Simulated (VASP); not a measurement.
# V (Im-3m) in VASP: notebook

The runs below take V through relaxation of cell and atoms, with PBE.

Everything below comes from runs of VASP 6.6.1. Logs are shortened: lines on timing, memory, paths and dates and some standing lists are left out, and cuts for length are marked.

## Step 1: The cell of the first run

It takes space group Im-3m (No. 229, cubic). Conventional cell: a = 3.001 Å, b = 3.001 Å, c = 3.001 Å, α = 90.00°, β = 90.00°, γ = 90.00°. V (site symmetry m-3m) has 14 V at 2.60 to 3.00 Å within 3.4 Å.

## Step 2: Relaxation of cell and atoms, PBE

Contents of INCAR:

```
SYSTEM = V
ALGO     = Normal         ! electronic algorithm
EDIFF    = 1E-7           ! SCF threshold, eV
EDIFFG   = -0.002         ! ionic threshold
ENCUT    = 500            ! plane-wave cutoff, eV
GGA      = PE             ! functional
GGA_COMPAT= .False.      
IBRION   = 2              ! ionic algorithm
ISIF     = 3              ! what is computed and relaxed
ISMEAR   = 0              ! smearing method
LASPH    = .True.         ! aspherical terms in the spheres
LCHARG   = .False.        ! write CHGCAR
LREAL    = .False.        ! projectors in reciprocal space
LWAVE    = .False.        ! write WAVECAR
NELM     = 120            ! most SCF steps
NELMIN   = 4            
NSW      = 100            ! ionic steps
PREC     = Accurate       ! precision mode
SIGMA    = 0.1            ! smearing width, eV
```

Contents of KPOINTS:

```
k-points
0
Gamma
  20 20 20
  0 0 0
```

Contents of POSCAR:

```
V
1.0
   -1.5006654681      1.5006654681      1.5006654681
    1.5006654681     -1.5006654681      1.5006654681
    1.5006654681      1.5006654681     -1.5006654681
V
1
Direct
    0.0000000000      0.0000000000      0.0000000000
```

Potentials or basis: VASP PAW PBE potentials, release 64 (V_sv).

The run is started by

```sh
$ cat potpaw_PBE.64/V_sv/POTCAR > POTCAR
$ mpirun -np 1 vasp_std > vasp.out
```

OUTCAR:

```text
SYSTEM = V
   EDIFF = 1E-7
   EDIFFG = -0.002
   ENCUT = 500
   GGA = PE
   IBRION = 2
   ISIF = 3
   ISMEAR = 0
   LASPH = .True.
   LREAL = .False.
   NELM = 120
   NELMIN = 4
   NSW = 100
   PREC = Accurate

 ion  position               nearest neighbor table
   1  0.000  0.000  0.000-

  LATTYP: Found a body centered cubic cell.
 ALAT       =     3.0013309362

  Lattice vectors:

 A1 = (  -1.5006654681,   1.5006654681,   1.5006654681)
 A2 = (   1.5006654681,  -1.5006654681,   1.5006654681)
 A3 = (   1.5006654681,   1.5006654681,  -1.5006654681)

Analysis of symmetry for initial positions (statically):
=====================================================================
 Subroutine PRICEL returns:
 Original cell was already a primitive cell.

 Routine SETGRP: Setting up the symmetry group for a
 body centered cubic supercell.

 Subroutine GETGRP returns: Found 48 space group operations
 (whereof 48 operations were pure point group operations)
 out of a pool of 48 trial point group operations.

The static configuration has the point symmetry O_h .

Analysis of symmetry for dynamics (positions and initial velocities):
=====================================================================
 Subroutine PRICEL returns:
 Original cell was already a primitive cell.

 Routine SETGRP: Setting up the symmetry group for a
 body centered cubic supercell.

 Subroutine GETGRP returns: Found 48 space group operations
 (whereof 48 operations were pure point group operations)
 out of a pool of 48 trial point group operations.

The dynamic configuration has the point symmetry O_h .

 Subroutine INISYM returns: Found 48 space group operations
 (whereof 48 operations are pure point group operations),
 and found     1 'primitive' translations

----------------------------------------------------------------------------------------

                                     Primitive cell

  volume of cell :      13.5180

  direct lattice vectors                    reciprocal lattice vectors
    -1.500665468  1.500665468  1.500665468     0.000000000  0.333185517  0.333185517
     1.500665468 -1.500665468  1.500665468     0.333185517  0.000000000  0.333185517
     1.500665468  1.500665468 -1.500665468     0.333185517  0.333185517  0.000000000

  length of vectors
     2.599228836  2.599228836  2.599228836     0.471195477  0.471195477  0.471195477

  position of ions in fractional coordinates (direct lattice)
     0.000000000  0.000000000  0.000000000

  ion indices of the primitive-cell ions
   primitive index   ion index
                 1           1

----------------------------------------------------------------------------------------

 KPOINTS: k-points

Automatic generation of k-mesh.
 Grid dimensions read from file:
 generate k-points for:   20   20   20

 Generating k-lattice:

  Cartesian coordinates                     Fractional coordinates (reciprocal lattice)
     0.000000000  0.016659276  0.016659276     0.050000000  0.000000000  0.000000000
     0.016659276  0.000000000  0.016659276     0.000000000  0.050000000  0.000000000
     0.016659276  0.016659276  0.000000000     0.000000000  0.000000000  0.050000000

  Length of vectors
     0.023559774  0.023559774  0.023559774

  Shift w.r.t. Gamma in fractional coordinates (k-lattice)
     0.000000000  0.000000000  0.000000000

 Subroutine IBZKPT returns following result:
 ===========================================

 Found    256 irreducible k-points:

 Following reciprocal coordinates:
            Coordinates               Weight
  0.000000  0.000000  0.000000      1.000000
  0.050000  0.000000  0.000000     12.000000
  0.100000  0.000000  0.000000     12.000000
  0.150000  0.000000  0.000000     12.000000
  0.200000  0.000000  0.000000     12.000000
  0.250000  0.000000  0.000000     12.000000
[... 16 lines left out ...]
  0.200000  0.100000  0.000000     48.000000
  0.250000  0.100000  0.000000     48.000000
 [... further k-points ...]
   k-points           NKPTS =    256   k-points in BZ     NKDIM =    256   number of bands    NBANDS=     10
   number of dos      NEDOS =    301   number of ions     NIONS =      1
   total plane-waves  NPLWV =   8000
   dimension x,y,z NGX =    20 NGY =   20 NGZ =   20
   dimension x,y,z NGXF=    40 NGYF=   40 NGZF=   40
   ions per type =               1
   NGX,Y,Z   is equivalent  to a cutoff of  12.79, 12.79, 12.79 a.u.
   NGXF,Y,Z  is equivalent  to a cutoff of  25.58, 25.58, 25.58 a.u.
 SYSTEM =  V
   PREC   = accura    normal or accurate (medium, high low for compatibility)
   ISTART =      0    job   : 0-new  1-cont  2-samecut
   ICHARG =      2    charge: 1-file 2-atom 10-const
   ISPIN  =      1    spin polarized calculation?
   LNONCOLLINEAR =      F non collinear calculations
   LSORBIT =      F    spin-orbit coupling
   LASPH  =      T    aspherical Exc in radial PAW
   ENCUT  =  500.0 eV  36.75 Ry    6.06 a.u.   4.74  4.74  4.74*2*pi/ulx,y,z
   NELM   =    120;   NELMIN=  4; NELMDL= -5     # of ELM steps
   EDIFF  = 0.1E-06   stopping-criterion for ELM
   LREAL  =      F    real-space projection
   EDIFFG = -.2E-02   stopping-criterion for IOM
   NSW    =    100    number of steps for IOM
   IBRION =      2    ionic relax: 0-MD 1-quasi-New 2-CG
   NFREE  =      1    steps in history (QN), initial steepest desc. (CG)
   ISIF   =      3    stress and relaxation
   ISYM   =      2    0-nonsym 1-usesym 2-fastsym
   POTIM  = 0.5000    time-step for ionic-motion
   TEBEG  =    0.0;   TEEND  =   0.0 temperature during run
   PSTRESS=    0.0 pullay stress
   NELECT =      13.0000    total number of electrons
   NUPDOWN=      -1.0000    fix difference up-down
   EMIN   =  10.00;   EMAX   =-10.00  energy-range for DOS
   EFERMI =   0.00;   METHOD = LEGACY
   ISMEAR =     0;   SIGMA  =   0.10  broadening in eV -4-tet -1-fermi 0-gaus
   EFERMI_NEDOS =   21; number of points for ismear=-14 and -15
   IALGO  =     38    algorithm
   IMIX   =      4    mixing-type and parameters
     AMIX     =   0.40;   BMIX     =  1.00
     AMIX_MAG =   1.60;   BMIX_MAG =  1.00
  volume/ion in A,a.u.               =      13.52        91.22
  Fermi-wavevector in a.u.,A,eV,Ry     =   1.615916  3.053638 35.527314  2.611184
  Thomas-Fermi vector in A             =   2.710586
   LORBIT       =      0    0 simple, 1 ext, 2 COOP (PROOUT), +10 PAW based schemes
   GGA     = PE    functional components
   LHFCALC =     F    Hartree Fock is set to
   AEXX    =    0.0000 exact exchange contribution
   IVDW    =     0    specifies the selected vdW correction
   LEPSILON=     F    determine dielectric tensor
   LRPA    =     F    only Hartree local field effects (RPA)
 conjugate gradient relaxation of ions
 non-spin polarized calculation
 Gauss-broadening in eV      SIGMA  =   0.10
  energy-cutoff  :      500.00
  volume of cell :       13.52
 maximum number of plane-waves:       370
   NGX =  9   NGY =  9   NGZ =  9

--------------------------------------- Ionic step        1  -------------------------------------------

 number of electron      12.9999990 magnetization

 Free energy of the ion-electron system (eV)
  ---------------------------------------------------
  ext. energy  EPLUGINS =         0.00000000
  ---------------------------------------------------
  free energy    TOTEN  =        -8.99660233 eV

  energy without entropy =       -8.98779401  energy(sigma->0) =       -8.99219817

------------------------ aborting loop because EDIFF is reached ----------------------------------------

  FORCE on cell =-STRESS in cart. coord.  units (eV):
  Direction    XX          YY          ZZ          XY          YZ          ZX
  --------------------------------------------------------------------------------------
  -------------------------------------------------------------------------------------
  Total       -0.0572953     -0.0572953     -0.0572953      0.0000000      0.0000000      0.0000000
  in kB       -6.7907573     -6.7907573     -6.7907573      0.0000000      0.0000000      0.0000000
  external PRESSURE =      -6.7907573 kB  Pullay stress =       0.0000000 kB
[... 55 lines left out ...]
  energy  without entropy=       -8.9878056246  energy(sigma->0) =       -8.99217454

--------------------------------------- Ionic step        3  -------------------------------------------

 number of electron      12.9999990 magnetization

 Free energy of the ion-electron system (eV)
  ---------------------------------------------------
  ext. energy  EPLUGINS =         0.00000000
  ---------------------------------------------------
  free energy    TOTEN  =        -8.99670920 eV

  energy without entropy =       -8.98793271  energy(sigma->0) =       -8.99232096

 E-fermi :   9.7049     XC(G=0): -12.9058

 val. band max:        9.7037759078   @ k =  -0.3000   0.3000   0.1500
 cond. band min:       9.7076578312   @ k =   0.1000   0.0500   0.0500
 fundamental gap:      0.0038819234
 Fermi energy:         9.7049409537

 k-point     1 :       0.0000    0.0000    0.0000
  band No.  band energies     occupation
      1     -54.0143      2.00000
      2     -27.3148      2.00000
      3     -27.3148      2.00000
      4     -27.3148      2.00000
      5       3.1218      2.00000
      6      10.1183      0.00000
      7      10.1183      0.00000
      8      10.1183      0.00000
      9      12.1278      0.00000
     10      12.1278      0.00000
[... 287 lines left out ...]
 k-point    24 :       0.2500    0.1000    0.0000
  band No.  band energies     occupation
      1     -53.8777      2.00000
      2     -27.9212      2.00000
      3     -27.5098      2.00000
      4     -27.3495      2.00000
      5       6.1312      2.00000
      6       9.0561      2.00000
      7       9.4312      1.99989
      8      11.7519      0.00000
      9      12.4138      0.00000
     10      12.6744      0.00000

 [... further k-points ...]

------------------------ aborting loop because EDIFF is reached ----------------------------------------

  FORCE on cell =-STRESS in cart. coord.  units (eV):
  Direction    XX          YY          ZZ          XY          YZ          ZX
  --------------------------------------------------------------------------------------
  -------------------------------------------------------------------------------------
  Total        0.0002588      0.0002588      0.0002588      0.0000000      0.0000000      0.0000000
  in kB        0.0307823      0.0307823      0.0307823      0.0000000      0.0000000      0.0000000
  external PRESSURE =       0.0307823 kB  Pullay stress =       0.0000000 kB
[... 16 lines left out ...]
  FREE ENERGIE OF THE ION-ELECTRON SYSTEM (eV)
  ---------------------------------------------------
  free  energy   TOTEN  =        -8.9967092025 eV

  energy  without entropy=       -8.9879327119  energy(sigma->0) =       -8.99232096

 reached required accuracy - stopping structural energy minimisation
```

Run time: 59 s. Hardware: 1 thread of Intel Xeon 8481C, shared host; peak memory 0.16 GiB.

Results:

```
Free energy                           : -8.9967 eV
Relaxed volume                        : 13.47 Å³/atom
Relaxed cell                          : a = 2.596 Å, b = 2.596 Å, c = 2.596 Å, α = 109.47°, β = 109.47°, γ = 109.47°
Space group after relaxing (to 0.1 Å) : Im-3m (No. 229)
Energy gained by relaxing             : 0.1 meV/atom
Ionic steps                           : 3
Pressure after relaxing               : 0.0 GPa
Band gap on the k mesh                : zero (an odd number of electrons rules out a gap without spin polarisation)
```

Step by step:
| step | energy change (eV) | largest force (eV/Å) | pressure (GPa) | volume (Å³) |
| --- | --- | --- | --- | --- |
| 1 | 0.0000 | 0.0000 | -0.68 | 13.52 |
| 2 | 0.0001 | 0.0000 | 0.87 | 13.41 |
| 3 | -0.0001 | 0.0000 | 0.00 | 13.47 |

Final structure:
```yaml
crystal:
  lattice:
    - [-1.49881, 1.49881, 1.49881]
    - [1.49881, -1.49881, 1.49881]
    - [1.49881, 1.49881, -1.49881]
  atoms:
    - { symbol: V, position: [0.00000, 0.00000, 0.00000] }
```

## Step 3: Relaxation of cell and atoms, PBE

This run uses another cell than the first one, of 12.84 Å³/atom.

Contents of INCAR:

```
  PREC = Accurate
  ENCUT = 500
  EDIFF = 1E-7
  ISMEAR = 0
  SIGMA = 0.1
  LREAL = False
  LASPH = True
  NELM = 120
  ALGO = Normal
  ISIF = 3
  LWAVE = False
  LCHARG = False
  GGA = PE
  IBRION = 2
  NSW = 100
  EDIFFG = -0.05
  GGA_COMPAT = False
  NELMIN = 4
```

Contents of KPOINTS:

```
Automatic mesh
0
Gamma
  10 10 10
```

Contents of POSCAR:

```
V
1.0
   -1.4750000000      1.4750000000      1.4750000000
    1.4750000000     -1.4750000000      1.4750000000
    1.4750000000      1.4750000000     -1.4750000000
V
1
Direct
    0.0000000000      0.0000000000      0.0000000000
```

Potentials or basis: VASP PAW PBE potentials, release 64 (V_sv).

The run is started by

```sh
$ cat potpaw_PBE.64/V_sv/POTCAR > POTCAR
$ mpirun -np 1 vasp_std > vasp.out
```

Run time: 14 s. Hardware: 1 thread of Intel Xeon 8481C, shared host; peak memory 0.13 GiB.

It converged, with:

| Item | Value |
| --- | --- |
| Free energy | -8.9942 eV |
| Relaxed volume | 13.54 Å³/atom |
| Relaxed cell | a = 2.600 Å, b = 2.600 Å, c = 2.600 Å, α = 109.47°, β = 109.47°, γ = 109.47° |
| Space group after relaxing (to 0.1 Å) | Im-3m (No. 229) |
| Energy gained by relaxing | 22.5 meV/atom |
| Ionic steps | 3 |
| Pressure after relaxing | -0.2 GPa |
| Band gap on the k mesh | zero (an odd number of electrons rules out a gap without spin polarisation) |

The path:
| step | energy change (eV) | largest force (eV/Å) | pressure (GPa) | volume (Å³) |
| --- | --- | --- | --- | --- |
| 1 | 0.0000 | 0.0000 | 10.90 | 12.84 |
| 2 | 0.0172 | 0.0000 | -11.95 | 14.53 |
| 3 | -0.0225 | 0.0000 | -0.16 | 13.54 |

Final structure:
```
V
1.0
    -1.50130    1.50130    1.50130
     1.50130   -1.50130    1.50130
     1.50130    1.50130   -1.50130
V
1
Direct
  0.00000 0.00000 0.00000
```

Levels at points of the mesh, in eV from the Fermi level:
| k point | band 4 | band 5 | band 6 | band 7 | band 8 | band 9 |
| --- | --- | --- | --- | --- | --- | --- |
| (0.00, 0.00, 0.00) | -37.07 | -6.56 | 0.39 | 0.39 | 0.39 | 2.39 |
| (0.50, 0.00, 0.00) | -37.07 | -3.16 | -1.13 | 1.63 | 2.38 | 2.74 |
| (0.50, 0.50, 0.50) | -37.67 | -2.97 | -2.97 | 3.67 | 3.67 | 3.67 |

The gap in the log of VASP goes by the Fermi energy; the results here count the filled bands.